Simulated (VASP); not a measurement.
Set up this calculation in VASP 6.6.1, as the native input.

* Task: single point
* Functional: PBE
* Potentials or basis: VASP PAW PBE potentials, release 64 (F, H)
* Cutoff: 520 eV
* k mesh: 1 × 1 × 1
* Occupations: fermi-dirac, width 0.02 eV
* Spin: no spin polarisation
* Dipole correction: no
* Further INCAR settings: ALGO = Normal; EDIFF = 1e-07; NBANDS = 36

The structure of HF lies in POSCAR:

```
HF
1.0
    5.6836090000      0.0000000000      0.0000000000
    0.0000000000      5.6836090000      0.0000000000
    0.0000000000      0.0000000000      5.6836090000
F H
6 6
Direct
    0.4023323913     -0.0977723837      0.3442179080
   -0.2960794805      0.0259694149      0.8790893251
    0.8689549193      0.2057671455      0.5382671468
    0.3357373809      0.2162358459      0.0565133879
    0.8165058504      0.6293008544      0.4492568014
    0.4591448849      0.6732166129      0.9039854782
    0.3452559808      0.0168027041      0.2459528796
   -0.2073330519      0.1309555249      0.7364686769
    0.9176563694      0.3694483558      0.5127199989
    0.4656196441      0.1692938413     -0.0548419147
    0.6688179993      0.7043412029      0.4941050660
    0.5308774759      0.6968811542      1.0573387437
```

The input as run:

INCAR

```
PREC = Accurate ; ENCUT = 520
EDIFF = 1E-7 ; ISMEAR = -1
SIGMA = 0.02 ; LREAL = F
LASPH = T ; NELM = 60
ALGO = Normal ; ISIF = 2
LWAVE = F ; LCHARG = F
GGA = PE ; NBANDS = 36
```

KPOINTS

```
Automatic mesh
0
Gamma
  1 1 1
```

Potentials or basis: VASP PAW PBE potentials, release 64 (F, H).

The run is started by

```console
$ cat potpaw_PBE.64/F/POTCAR potpaw_PBE.64/H/POTCAR > POTCAR
$ mpirun -np 1 vasp_gam > vasp.out
```

Results of the run:

```yaml
Pressure: -0.9 GPa
Largest_force: 3.215 eV/Å
Band_gap_on_the_k_mesh: 5.94 eV
```

Caveat: the k points lie up to 1.11 Å⁻¹ apart.

It took 13 s on 1 thread of AMD EPYC 9R45 (Zen 5), on a shared host, peak memory 0.2 GiB.
